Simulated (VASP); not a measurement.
# Ag in VASP: single point with PBE

Aim: the single point of Ag with PBE.

Program: VASP 6.6.1. These are calculated values, not measurements. Logs are shortened: lines on timing, memory, paths and dates and some standing lists are left out, and cuts for length are marked.

## 1. The cell of the first run

The cell holds a slab with vacuum, 4 atoms: a = 3.003 Å, b = 3.003 Å, c = 28.334 Å, α = 90.00°, β = 90.00°, γ = 120.00°.

## 2. Single point, PBE

INCAR

```
SYSTEM = Ag
PREC = Accurate
ENCUT = 400
EDIFF = 1E-6
ISMEAR = 1
SIGMA = 0.1
LREAL = .FALSE.
LASPH = .TRUE.
NELM = 120
ALGO = Normal
ISIF = 2
LWAVE = .FALSE.
LCHARG = .TRUE.
LDIPOL = .TRUE.
IDIPOL = 3
DIPOL = 0.5 0.5 0.659
GGA = PE
LELF = .TRUE.
LVHAR = .TRUE.
LVACPOTAV = .TRUE.
NBANDS = 30
GGA_COMPAT = .FALSE.
NELMDL = -8
```

KPOINTS

```
regular mesh
0
G
  15 15 1
  0 0 0
```

POSCAR

```
Ag
1.0
    3.0028735933      0.0000000291      0.0000000000
   -1.5014368219      2.6005648016      0.0000000000
    0.0000000000      0.0000000000     28.3338459875
Ag
4
Direct
    0.3333333333      0.6666666667      0.5362378891
    1.0000000000      0.0000000000      0.6179866198
    0.6666666667      0.3333333333      0.7005507864
    0.3333333333      0.6666666667      0.7822955794
```

Potentials or basis: VASP PAW PBE potentials, release 64 (Ag).

Launch:

```bash
$ cat potpaw_PBE.64/Ag/POTCAR > POTCAR
$ mpirun -np 1 vasp_std > vasp.out
```

OUTCAR:

```text
SYSTEM = Ag
   PREC = Accurate
   ENCUT = 400
   EDIFF = 1E-6
   ISMEAR = 1
   LREAL = .FALSE.
   LASPH = .TRUE.
   NELM = 120
   ISIF = 2
   GGA = PE
   NELMDL = -8

 ion  position               nearest neighbor table
   1  0.333  0.667  0.536-   2 2.89   2 2.89   2 2.89
   2  0.000  0.000  0.618-   1 2.89   1 2.89   1 2.89   3 2.91   3 2.91   3 2.91
   3  0.667  0.333  0.701-   4 2.89   4 2.89   4 2.89   2 2.91   2 2.91   2 2.91
   4  0.333  0.667  0.782-   3 2.89   3 2.89   3 2.89

  LATTYP: Found a hexagonal cell.
 ALAT       =     3.0028735933
 C/A-ratio  =     9.4355773252

  Lattice vectors:

 A1 = (   3.0028735933,   0.0000000291,   0.0000000000)
 A2 = (  -1.5014368219,   2.6005648016,   0.0000000000)
 A3 = (   0.0000000000,   0.0000000000,  28.3338459875)

Analysis of symmetry for initial positions (statically):
=====================================================================
 Subroutine PRICEL returns:
 Original cell was already a primitive cell.

 Routine SETGRP: Setting up the symmetry group for a
 hexagonal supercell.

 Subroutine GETGRP returns: Found 12 space group operations
 (whereof  6 operations were pure point group operations)
 out of a pool of 24 trial point group operations.

The static configuration has the point symmetry C_3v.
 The point group associated with its full space group is D_3d.

Analysis of symmetry for dynamics (positions and initial velocities):
=====================================================================
 Subroutine PRICEL returns:
 Original cell was already a primitive cell.

 Routine SETGRP: Setting up the symmetry group for a
 hexagonal supercell.

 Subroutine GETGRP returns: Found 12 space group operations
 (whereof  6 operations were pure point group operations)
 out of a pool of 24 trial point group operations.

The dynamic configuration has the point symmetry C_3v.
 The point group associated with its full space group is D_3d.

 Subroutine INISYM returns: Found 12 space group operations
 (whereof  6 operations are pure point group operations),
 and found     1 'primitive' translations

----------------------------------------------------------------------------------------

                                     Primitive cell

  volume of cell :     221.2637

  direct lattice vectors                    reciprocal lattice vectors
     3.002873593  0.000000029  0.000000000     0.333014349  0.192265928  0.000000000
    -1.501436822  2.600564802  0.000000000    -0.000000004  0.384531850  0.000000000
     0.000000000  0.000000000 28.333845987     0.000000000  0.000000000  0.035293479

  length of vectors
     3.002873593  3.002873593 28.333845987     0.384531850  0.384531850  0.035293479

  position of ions in fractional coordinates (direct lattice)
     0.333333333  0.666666667  0.536237889
     0.000000000  0.000000000  0.617986620
     0.666666667  0.333333333  0.700550786
     0.333333333  0.666666667  0.782295579

  ion indices of the primitive-cell ions
   primitive index   ion index
                 1           1
                 2           2
                 3           3
                 4           4

----------------------------------------------------------------------------------------

 KPOINTS: regular mesh

Automatic generation of k-mesh.
 Grid dimensions read from file:
 generate k-points for:   15   15    1

 Generating k-lattice:

  Cartesian coordinates                     Fractional coordinates (reciprocal lattice)
     0.022200957  0.012817729  0.000000000     0.066666667  0.000000000  0.000000000
    -0.000000000  0.025635457  0.000000000     0.000000000  0.066666667  0.000000000
     0.000000000  0.000000000  0.035293479     0.000000000  0.000000000  1.000000000

  Length of vectors
     0.025635457  0.025635457  0.035293479

  Shift w.r.t. Gamma in fractional coordinates (k-lattice)
     0.000000000  0.000000000  0.000000000

 Subroutine IBZKPT returns following result:
 ===========================================

 Found     27 irreducible k-points:

 Following reciprocal coordinates:
            Coordinates               Weight
  0.000000  0.000000  0.000000      1.000000
  0.066667  0.000000  0.000000      6.000000
  0.133333 -0.000000  0.000000      6.000000
  0.200000  0.000000  0.000000      6.000000
  0.266667 -0.000000  0.000000      6.000000
  0.333333 -0.000000  0.000000      6.000000
[... 16 lines left out ...]
  0.333333  0.200000  0.000000     12.000000
  0.400000  0.200000  0.000000      6.000000
 [... further k-points ...]
   k-points           NKPTS =     27   k-points in BZ     NKDIM =     27   number of bands    NBANDS=     30
   number of dos      NEDOS =    301   number of ions     NIONS =      4
   total plane-waves  NPLWV =  76800
   dimension x,y,z NGX =    20 NGY =   20 NGZ =  192
   dimension x,y,z NGXF=    40 NGYF=   40 NGZF=  384
   ions per type =               4
   NGX,Y,Z   is equivalent  to a cutoff of  11.07, 11.07, 11.27 a.u.
   NGXF,Y,Z  is equivalent  to a cutoff of  22.14, 22.14, 22.53 a.u.
 SYSTEM =  Ag
   PREC   = accura    normal or accurate (medium, high low for compatibility)
   ISTART =      0    job   : 0-new  1-cont  2-samecut
   ICHARG =      2    charge: 1-file 2-atom 10-const
   ISPIN  =      1    spin polarized calculation?
   LNONCOLLINEAR =      F non collinear calculations
   LSORBIT =      F    spin-orbit coupling
   LASPH  =      T    aspherical Exc in radial PAW
   ENCUT  =  400.0 eV  29.40 Ry    5.42 a.u.   4.90  4.90 46.21*2*pi/ulx,y,z
   NELM   =    120;   NELMIN=  2; NELMDL= -8     # of ELM steps
   EDIFF  = 0.1E-05   stopping-criterion for ELM
   LREAL  =      F    real-space projection
   EDIFFG = 0.1E-04   stopping-criterion for IOM
   NSW    =      0    number of steps for IOM
   IBRION =     -1    ionic relax: 0-MD 1-quasi-New 2-CG
   NFREE  =      0    steps in history (QN), initial steepest desc. (CG)
   ISIF   =      2    stress and relaxation
   ISYM   =      2    0-nonsym 1-usesym 2-fastsym
   POTIM  = 0.5000    time-step for ionic-motion
   TEBEG  =    0.0;   TEEND  =   0.0 temperature during run
   PSTRESS=    0.0 pullay stress
   NELECT =      44.0000    total number of electrons
   NUPDOWN=      -1.0000    fix difference up-down
   EMIN   =  10.00;   EMAX   =-10.00  energy-range for DOS
   EFERMI =   0.00;   METHOD = LEGACY
   ISMEAR =     1;   SIGMA  =   0.10  broadening in eV -4-tet -1-fermi 0-gaus
   EFERMI_NEDOS =   21; number of points for ismear=-14 and -15
   IALGO  =     38    algorithm
   IMIX   =      4    mixing-type and parameters
     AMIX     =   0.40;   BMIX     =  1.00
     AMIX_MAG =   1.60;   BMIX_MAG =  1.00
  volume/ion in A,a.u.               =      55.32       373.29
  Fermi-wavevector in a.u.,A,eV,Ry     =   0.955555  1.805737 12.423277  0.913085
  Thomas-Fermi vector in A             =   2.084403
   LORBIT       =      0    0 simple, 1 ext, 2 COOP (PROOUT), +10 PAW based schemes
   GGA     = PE    functional components
   LHFCALC =     F    Hartree Fock is set to
   AEXX    =    0.0000 exact exchange contribution
   IVDW    =     0    specifies the selected vdW correction
   LEPSILON=     F    determine dielectric tensor
   LRPA    =     F    only Hartree local field effects (RPA)
 non-spin polarized calculation
 Methfessel and Paxton  Order N= 1 SIGMA  =   0.10
  energy-cutoff  :      400.00
  volume of cell :      221.26
 maximum number of plane-waves:      4101
 NGX is ok and might be reduce to    20

 dipolmoment           0.000000      0.000000     -0.000000 electrons x Angstroem

 number of electron      43.9999998 magnetization

 dipolmoment           0.000000      0.000000      0.000631 electrons x Angstroem

 Free energy of the ion-electron system (eV)
  ---------------------------------------------------
  ext. energy  EPLUGINS =         0.00000000
  ---------------------------------------------------
  free energy    TOTEN  =       -10.09821582 eV

  energy without entropy =      -10.09813338  energy(sigma->0) =      -10.09818834

 E-fermi :  -0.3459     XC(G=0):  -4.4929

 val. band max:       -0.3649968721   @ k =   0.2667   0.2667   0.0000
 cond. band min:      -0.3167395139   @ k =   0.3333   0.2000   0.0000
 fundamental gap:      0.0482573582
 Fermi energy:        -0.3458772709

 k-point     1 :       0.0000    0.0000    0.0000
  band No.  band energies     occupation
      1      -7.3828      2.00000
      2      -6.4791      2.00000
      3      -6.2305      2.00000
      4      -6.0436      2.00000
      5      -5.0408      2.00000
      6      -5.0408      2.00000
[... 22 lines left out ...]
     29       4.7247      0.00000
     30       5.8722      0.00000

 k-point     2 :       0.0667    0.0000    0.0000
  band No.  band energies     occupation
      1      -7.2735      2.00000
      2      -6.3890      2.00000
      3      -6.1542      2.00000
      4      -5.9691      2.00000
      5      -5.1179      2.00000
      6      -5.0645      2.00000
[... 22 lines left out ...]
     29       4.8124      0.00000
     30       5.9700      0.00000

 k-point     3 :       0.1333   -0.0000    0.0000
  band No.  band energies     occupation
      1      -6.9646      2.00000
      2      -6.1637      2.00000
      3      -5.9473      2.00000
      4      -5.7835      2.00000
      5      -5.2667      2.00000
      6      -5.1413      2.00000
[... 22 lines left out ...]
     29       5.0773      0.00000
     30       6.2629      0.00000

 k-point     4 :       0.2000    0.0000    0.0000
  band No.  band energies     occupation
      1      -6.5384      2.00000
      2      -5.9666      2.00000
      3      -5.7634      2.00000
      4      -5.6038      2.00000
      5      -5.3647      2.00000
      6      -5.2270      2.00000
[... 616 lines left out ...]
     29       6.9485      0.00000
     30       7.4281      0.00000

 k-point    23 :       0.3333    0.2000    0.0000
  band No.  band energies     occupation
      1      -6.0355      2.00000
      2      -5.9145      2.00000
      3      -5.8220      2.00000
      4      -5.5752      2.00000
      5      -5.4532      2.00000
      6      -5.4025      2.00000
[... 22 lines left out ...]
     29       6.8306      0.00000
     30       7.3505      0.00000

 k-point    24 :       0.4000    0.2000    0.0000
  band No.  band energies     occupation
      1      -6.0667      2.00000
      2      -5.9147      2.00000
      3      -5.8439      2.00000
      4      -5.5728      2.00000
      5      -5.5100      2.00000
      6      -5.4132      2.00000
[... 22 lines left out ...]
     29       6.5163      0.00000
     30       7.0722      0.00000

 [... further k-points ...]

------------------------ aborting loop because EDIFF is reached ----------------------------------------

  FORCE on cell =-STRESS in cart. coord.  units (eV):
  Direction    XX          YY          ZZ          XY          YZ          ZX
  --------------------------------------------------------------------------------------
  -------------------------------------------------------------------------------------
  Total       -2.3304276     -2.3304276     -0.2270480      0.0000000      0.0000000      0.0000000
  in kB      -16.8746948    -16.8746948     -1.6440614      0.0000000      0.0000000      0.0000000
  external PRESSURE =     -11.7978170 kB  Pullay stress =       0.0000000 kB

 VOLUME and BASIS-vectors are now :
 -----------------------------------------------------------------------------
  energy-cutoff  :      400.00
  volume of cell :      221.26
      direct lattice vectors                 reciprocal lattice vectors
     3.002873593  0.000000029  0.000000000     0.333014349  0.192265928  0.000000000
    -1.501436822  2.600564802  0.000000000    -0.000000004  0.384531850  0.000000000
     0.000000000  0.000000000 28.333845987     0.000000000  0.000000000  0.035293479

 POSITION                                       TOTAL-FORCE (eV/Angst)
 -----------------------------------------------------------------------------------
     -0.00000      1.73371     15.19368         0.000000     -0.000000      0.005831
      0.00000      0.00000     17.50994         0.000000     -0.000000     -0.003593
      1.50144      0.86685     19.84930        -0.000000     -0.000000      0.003593
     -0.00000      1.73371     22.16544        -0.000000      0.000000     -0.005831
 -----------------------------------------------------------------------------------
    total drift:                                0.000000     -0.000000      0.097717

  FREE ENERGIE OF THE ION-ELECTRON SYSTEM (eV)
  ---------------------------------------------------
  free  energy   TOTEN  =       -10.0982158218 eV

  energy  without entropy=      -10.0981333797  energy(sigma->0) =      -10.09818834

 vacuum level on the upper side and lower side of the slab         3.971         3.956
```

Run time: 4.8 min. Hardware: 1 thread of Intel Xeon 8481C, shared host; peak memory 0.3 GiB.

Results:

```yaml
Free_energy: -10.0982 eV
Largest_force: 0.006 eV/Å
Band_gap_on_the_k_mesh: zero (bands 22 and 23 overlap by 6.02 eV)
```

Forces in eV/Å, atoms in the order of the input:
```
Ag   0.000  0.000  0.006
Ag   0.000  0.000 -0.004
Ag   0.000  0.000  0.004
Ag   0.000  0.000 -0.006
```

Levels at points of the mesh, in eV from the Fermi level:
```csv
k point,band 19,band 20,band 21,band 22,band 23,band 24,band 25,band 26
"(0.00, 0.00, 0.00)",-3.32,-3.32,-3.15,-3.07,-3.07,-0.79,0.52,3.95
```

The gap in the log of VASP goes by the Fermi energy; the results here count the filled bands.